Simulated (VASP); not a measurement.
# In3GaP4 (R3m) in VASP: single point with PBE

Aim: the single point of In3GaP4 with PBE.

Program: VASP 6.6.1. These are calculated values, not measurements. Logs are shortened: lines on timing, memory, paths and dates and some standing lists are left out, and cuts for length are marked.

## (1) The cell of the first run

It takes space group R3m (No. 160, trigonal). Conventional cell: a = 4.135 Å, b = 4.135 Å, c = 40.598 Å, α = 90.00°, β = 90.00°, γ = 120.00°. Within 3.1 Å of Ga (site symmetry 3m) lie 4 P at 2.38 to 2.49 Å. Within 3.4 Å of In (site symmetry 3m) lie 4 P at 2.55 to 2.58 Å. Within 3.4 Å of In (site symmetry 3m) lie 4 P at 2.55 to 2.57 Å. In (site symmetry 3m) has 4 P at 2.55 to 2.57 Å within 3.4 Å. Within 3.3 Å of P (site symmetry 3m) lie 3 Ga at 2.49 Å and 1 In at 2.58 Å. P (site symmetry 3m) has 4 In at 2.55 to 2.57 Å within 3.4 Å. Within 3.4 Å of P (site symmetry 3m) lie 4 In at 2.55 to 2.57 Å. P (site symmetry 3m) has 1 Ga at 2.38 Å and 3 In at 2.55 Å within 3.1 Å.

## (2) Single point, PBE

The input, INCAR:

```
ALGO = Normal
EDIFF = 1E-6
ENCUT = 520
GGA = PE
ISIF = 2
ISMEAR = -1
LASPH = True
LCHARG = False
LREAL = False
LWAVE = False
NBANDS = 46
NELM = 60
PREC = Accurate
SIGMA = 0.02
```

The input, KPOINTS:

```
k-points
0
Gamma
  8 8 8
```

The input, POSCAR:

```
In3GaP4
1.0
    2.0674101456      1.1936198041     13.5327069157
   -2.0674101456      1.1936198041     13.5327069157
    0.0000000000     -2.3872396082     13.5327069157
Ga In P
1 3 4
Direct
    1.0002704698      0.0002704698      0.0002704698
    0.2523793363      0.2523793363      0.2523793363
    0.5000668843      0.5000668843      0.5000668843
    0.7477988032      0.7477988032      0.7477988032
    0.3160059389      0.3160059389      0.3160059389
    0.5633800567      0.5633800567      0.5633800567
    0.8111133373      0.8111133373      0.8111133373
    0.0589851736      0.0589851736      0.0589851736
```

Potentials or basis: VASP PAW PBE potentials, release 64 (Ga_d, In_d, P).

Started as:

```bash
cat potpaw_PBE.64/Ga_d/POTCAR potpaw_PBE.64/In_d/POTCAR potpaw_PBE.64/P/POTCAR > POTCAR
mpirun -np 1 vasp_std > vasp.out
```

OUTCAR:

```text
EDIFF = 1E-6
   ENCUT = 520
   GGA = PE
   ISIF = 2
   ISMEAR = -1
   LASPH = True
   LREAL = False
   NELM = 60
   PREC = Accurate

 ion  position               nearest neighbor table
   1  0.000  0.000  0.000-   8 2.38   5 2.49   5 2.49   5 2.49
   2  0.252  0.252  0.252-   6 2.55   6 2.55   6 2.55   5 2.58
   3  0.500  0.500  0.500-   7 2.55   7 2.55   7 2.55   6 2.57
   4  0.748  0.748  0.748-   8 2.55   8 2.55   8 2.55   7 2.57
   5  0.316  0.316  0.316-   1 2.49   1 2.49   1 2.49   2 2.58
   6  0.563  0.563  0.563-   2 2.55   2 2.55   2 2.55   3 2.57
   7  0.811  0.811  0.811-   3 2.55   3 2.55   3 2.55   4 2.57
   8  0.059  0.059  0.059-   1 2.38   4 2.55   4 2.55   4 2.55

  LATTYP: Found a trigonal (rhomboedric) cell.
 ALAT       =    13.7416545370
 COS(alpha) =     0.9547305488

  Lattice vectors:

 A1 = (   2.0674101456,   1.1936198041,  13.5327069157)
 A2 = (  -2.0674101456,   1.1936198041,  13.5327069157)
 A3 = (   0.0000000000,  -2.3872396082,  13.5327069157)

Analysis of symmetry for initial positions (statically):
=====================================================================
 Subroutine PRICEL returns:
 Original cell was already a primitive cell.

 Routine SETGRP: Setting up the symmetry group for a
 trigonal (rhombohedral) supercell.

 Subroutine GETGRP returns: Found  6 space group operations
 (whereof  6 operations were pure point group operations)
 out of a pool of 12 trial point group operations.

The static configuration has the point symmetry C_3v.

Analysis of symmetry for dynamics (positions and initial velocities):
=====================================================================
 Subroutine PRICEL returns:
 Original cell was already a primitive cell.

 Routine SETGRP: Setting up the symmetry group for a
 trigonal (rhombohedral) supercell.

 Subroutine GETGRP returns: Found  6 space group operations
 (whereof  6 operations were pure point group operations)
 out of a pool of 12 trial point group operations.

The dynamic configuration has the point symmetry C_3v.

 Subroutine INISYM returns: Found  6 space group operations
 (whereof  6 operations are pure point group operations),
 and found     1 'primitive' translations

----------------------------------------------------------------------------------------

                                     Primitive cell

  volume of cell :     200.3681

  direct lattice vectors                    reciprocal lattice vectors
     2.067410146  1.193619804 13.532706916     0.241848479  0.139631285  0.024631682
    -2.067410146  1.193619804 13.532706916    -0.241848479  0.139631285  0.024631682
     0.000000000 -2.387239608 13.532706916     0.000000000 -0.279262569  0.024631682

  length of vectors
    13.741654537 13.741654537 13.741654537     0.280346754  0.280346754  0.280346754

  position of ions in fractional coordinates (direct lattice)
     0.000270470  0.000270470  0.000270470
     0.252379336  0.252379336  0.252379336
     0.500066884  0.500066884  0.500066884
     0.747798803  0.747798803  0.747798803
     0.316005939  0.316005939  0.316005939
     0.563380057  0.563380057  0.563380057
     0.811113337  0.811113337  0.811113337
     0.058985174  0.058985174  0.058985174

  ion indices of the primitive-cell ions
   primitive index   ion index
                 1           1
                 2           2
                 3           3
                 4           4
                 5           5
                 6           6
                 7           7
                 8           8

----------------------------------------------------------------------------------------

 KPOINTS: k-points

Automatic generation of k-mesh.
 Grid dimensions read from file:
 generate k-points for:    8    8    8

 Generating k-lattice:

  Cartesian coordinates                     Fractional coordinates (reciprocal lattice)
     0.030231060  0.017453911  0.003078960     0.125000000 -0.000000000 -0.000000000
    -0.030231060  0.017453911  0.003078960    -0.000000000  0.125000000 -0.000000000
     0.000000000 -0.034907821  0.003078960    -0.000000000 -0.000000000  0.125000000

  Length of vectors
     0.035043344  0.035043344  0.035043344

  Shift w.r.t. Gamma in fractional coordinates (k-lattice)
     0.000000000  0.000000000  0.000000000

 Subroutine IBZKPT returns following result:
 ===========================================

 Found     65 irreducible k-points:

 Following reciprocal coordinates:
            Coordinates               Weight
  0.000000  0.000000  0.000000      1.000000
  0.125000  0.000000  0.000000      6.000000
  0.250000  0.000000  0.000000      6.000000
  0.375000  0.000000 -0.000000      6.000000
  0.500000  0.000000  0.000000      3.000000
  0.125000  0.125000  0.000000      6.000000
[... 16 lines left out ...]
  0.250000  0.125000  0.125000      6.000000
  0.375000  0.125000  0.125000      6.000000
 [... further k-points ...]
   k-points           NKPTS =     65   k-points in BZ     NKDIM =     65   number of bands    NBANDS=     46
   number of dos      NEDOS =    301   number of ions     NIONS =      8
   total plane-waves  NPLWV = ******
   dimension x,y,z NGX =   108 NGY =  108 NGZ =  108
   dimension x,y,z NGXF=   216 NGYF=  216 NGZF=  216
   ions per type =               1   3   4
   NGX,Y,Z   is equivalent  to a cutoff of  13.07, 13.07, 13.07 a.u.
   NGXF,Y,Z  is equivalent  to a cutoff of  26.13, 26.13, 26.13 a.u.
 SYSTEM =  unknown system
   PREC   = accura    normal or accurate (medium, high low for compatibility)
   ISTART =      0    job   : 0-new  1-cont  2-samecut
   ICHARG =      2    charge: 1-file 2-atom 10-const
   ISPIN  =      1    spin polarized calculation?
   LNONCOLLINEAR =      F non collinear calculations
   LSORBIT =      F    spin-orbit coupling
   LASPH  =      T    aspherical Exc in radial PAW
   ENCUT  =  520.0 eV  38.22 Ry    6.18 a.u.  25.55 25.55 25.55*2*pi/ulx,y,z
   NELM   =     60;   NELMIN=  2; NELMDL= -5     # of ELM steps
   EDIFF  = 0.1E-05   stopping-criterion for ELM
   LREAL  =      F    real-space projection
   EDIFFG = 0.1E-04   stopping-criterion for IOM
   NSW    =      0    number of steps for IOM
   IBRION =     -1    ionic relax: 0-MD 1-quasi-New 2-CG
   NFREE  =      0    steps in history (QN), initial steepest desc. (CG)
   ISIF   =      2    stress and relaxation
   ISYM   =      2    0-nonsym 1-usesym 2-fastsym
   POTIM  = 0.5000    time-step for ionic-motion
   TEBEG  =    0.0;   TEEND  =   0.0 temperature during run
   PSTRESS=    0.0 pullay stress
   NELECT =      72.0000    total number of electrons
   NUPDOWN=      -1.0000    fix difference up-down
   EMIN   =  10.00;   EMAX   =-10.00  energy-range for DOS
   EFERMI =   0.00;   METHOD = LEGACY
   ISMEAR =    -1;   SIGMA  =   0.02  broadening in eV -4-tet -1-fermi 0-gaus
   EFERMI_NEDOS =   21; number of points for ismear=-14 and -15
   IALGO  =     38    algorithm
   IMIX   =      4    mixing-type and parameters
     AMIX     =   0.40;   BMIX     =  1.00
     AMIX_MAG =   1.60;   BMIX_MAG =  1.00
  volume/ion in A,a.u.               =      25.05       169.02
  Fermi-wavevector in a.u.,A,eV,Ry     =   1.163883  2.199421 18.430786  1.354625
  Thomas-Fermi vector in A             =   2.300428
   LORBIT       =      0    0 simple, 1 ext, 2 COOP (PROOUT), +10 PAW based schemes
   GGA     = PE    functional components
   LHFCALC =     F    Hartree Fock is set to
   AEXX    =    0.0000 exact exchange contribution
   IVDW    =     0    specifies the selected vdW correction
   LEPSILON=     F    determine dielectric tensor
   LRPA    =     F    only Hartree local field effects (RPA)
 non-spin polarized calculation
  energy-cutoff  :      520.00
  volume of cell :      200.37
 maximum number of plane-waves:      5438
 NGX is ok and might be reduce to   108
   NGX = 51   NGY = 51   NGZ = 51

 number of electron      71.9999999 magnetization

 Free energy of the ion-electron system (eV)
  ---------------------------------------------------
  ext. energy  EPLUGINS =         0.00000000
  ---------------------------------------------------
  free energy    TOTEN  =       -34.13871402 eV

  energy without entropy =      -34.13871377  energy(sigma->0) =      -34.13871389

 E-fermi :   4.8659     XC(G=0):  -9.2052

 val. band max:        4.6585068960   @ k =   0.0000   0.0000   0.0000
 cond. band min:       5.0424269117   @ k =   0.0000   0.0000   0.0000
 fundamental gap:      0.3839200157
 Fermi energy:         4.8659197805

 k-point     1 :       0.0000    0.0000    0.0000
  band No.  band energies     occupation
      1     -10.0143      2.00000
      2      -9.9582      2.00000
      3      -9.9582      2.00000
      4      -9.9078      2.00000
      5      -9.9078      2.00000
      6      -9.5779      2.00000
[... 38 lines left out ...]
     45       9.1746      0.00000
     46       9.5478      0.00000

 k-point     2 :       0.1250    0.0000    0.0000
  band No.  band energies     occupation
      1     -10.0131      2.00000
      2      -9.9624      2.00000
      3      -9.9551      2.00000
      4      -9.9092      2.00000
      5      -9.9075      2.00000
      6      -9.5855      2.00000
[... 38 lines left out ...]
     45       9.0905      0.00000
     46       9.3467      0.00000

 k-point     3 :       0.2500    0.0000    0.0000
  band No.  band energies     occupation
      1     -10.0113      2.00000
      2      -9.9720      2.00000
      3      -9.9482      2.00000
      4      -9.9125      2.00000
      5      -9.9064      2.00000
      6      -9.6092      2.00000
[... 38 lines left out ...]
     45       9.6014      0.00000
     46       9.8274      0.00000

 k-point     4 :       0.3750    0.0000   -0.0000
  band No.  band energies     occupation
      1     -10.0114      2.00000
      2      -9.9800      2.00000
      3      -9.9421      2.00000
      4      -9.9156      2.00000
      5      -9.9043      2.00000
      6      -9.6372      2.00000
[... 920 lines left out ...]
     45       9.1693      0.00000
     46       9.4962      0.00000

 k-point    23 :       0.2500    0.1250    0.1250
  band No.  band energies     occupation
      1     -10.0131      2.00000
      2      -9.9624      2.00000
      3      -9.9551      2.00000
      4      -9.9092      2.00000
      5      -9.9075      2.00000
      6      -9.5856      2.00000
[... 38 lines left out ...]
     45       9.0812      0.00000
     46       9.4598      0.00000

 k-point    24 :       0.3750    0.1250    0.1250
  band No.  band energies     occupation
      1     -10.0113      2.00000
      2      -9.9720      2.00000
      3      -9.9482      2.00000
      4      -9.9125      2.00000
      5      -9.9064      2.00000
      6      -9.6092      2.00000
[... 38 lines left out ...]
     45       9.6741      0.00000
     46       9.8045      0.00000

 [... further k-points ...]

------------------------ aborting loop because EDIFF is reached ----------------------------------------

  FORCE on cell =-STRESS in cart. coord.  units (eV):
  Direction    XX          YY          ZZ          XY          YZ          ZX
  --------------------------------------------------------------------------------------
  -------------------------------------------------------------------------------------
  Total       -0.0005491     -0.0005491     -0.0096736      0.0000000      0.0000000      0.0000000
  in kB       -0.0043903     -0.0043903     -0.0773517      0.0000000      0.0000000      0.0000000
  external PRESSURE =      -0.0287108 kB  Pullay stress =       0.0000000 kB

 VOLUME and BASIS-vectors are now :
 -----------------------------------------------------------------------------
  energy-cutoff  :      520.00
  volume of cell :      200.37
      direct lattice vectors                 reciprocal lattice vectors
     2.067410146  1.193619804 13.532706916     0.241848479  0.139631285  0.024631682
    -2.067410146  1.193619804 13.532706916    -0.241848479  0.139631285  0.024631682
     0.000000000 -2.387239608 13.532706916     0.000000000 -0.279262569  0.024631682

 POSITION                                       TOTAL-FORCE (eV/Angst)
 -----------------------------------------------------------------------------------
      0.00000      0.00000      0.01098         0.000000      0.000000      0.004392
      0.00000      0.00000     10.24613         0.000000      0.000000     -0.000805
      0.00000      0.00000     20.30178         0.000000      0.000000     -0.000803
      0.00000      0.00000     30.35923         0.000000      0.000000     -0.000983
      0.00000      0.00000     12.82925         0.000000     -0.000000     -0.005287
      0.00000      0.00000     22.87217         0.000000      0.000000      0.000603
      0.00000      0.00000     32.92968         0.000000      0.000000      0.000813
      0.00000      0.00000      2.39469         0.000000     -0.000000      0.002069
 -----------------------------------------------------------------------------------
    total drift:                                0.000000      0.000000     -0.000094

  FREE ENERGIE OF THE ION-ELECTRON SYSTEM (eV)
  ---------------------------------------------------
  free  energy   TOTEN  =       -34.1387140152 eV

  energy  without entropy=      -34.1387137651  energy(sigma->0) =      -34.13871389
```

Wall time 89 min (1 thread of Intel Xeon 6975P-C (Granite Rapids), shared host); peak memory 2.2 GiB.

What came out:

| Item | Value |
| --- | --- |
| Free energy | -34.1387 eV |
| Pressure | 0.0 GPa |
| Largest force | 0.005 eV/Å |
| Band gap on the k mesh | 0.38 eV |

Forces on the atoms (eV/Å):
```
Ga   0.000  0.000  0.004
In   0.000  0.000 -0.001
In   0.000  0.000 -0.001
In   0.000  0.000 -0.001
P    0.000  0.000 -0.005
P    0.000  0.000  0.001
P    0.000  0.000  0.001
P    0.000  0.000  0.002
```

Levels at points of the mesh, in eV from the valence-band top:
| k point | band 32 | band 33 | band 34 | band 35 | band 36 | band 37 | band 38 | band 39 | band 40 | band 41 |
| --- | --- | --- | --- | --- | --- | --- | --- | --- | --- | --- |
| (0.00, 0.00, 0.00) | -0.47 | -0.47 | -0.13 | 0.00 | 0.00 | 0.38 | 1.16 | 1.79 | 1.97 | 3.87 |
| (0.50, 0.00, 0.00) | -2.01 | -1.88 | -1.79 | -1.25 | -1.15 | 1.66 | 2.23 | 2.26 | 2.30 | 2.81 |
| (0.50, 0.50, 0.00) | -2.31 | -1.78 | -1.62 | -1.02 | -0.95 | 1.28 | 1.74 | 1.97 | 2.49 | 2.68 |
| (0.50, 0.50, 0.50) | -0.74 | -0.24 | -0.24 | -0.12 | -0.12 | 0.76 | 1.67 | 1.76 | 1.81 | 3.93 |

Caveat: spin-orbit coupling is left out, which moves the levels of the heavy elements. A k mesh can miss the band edges.
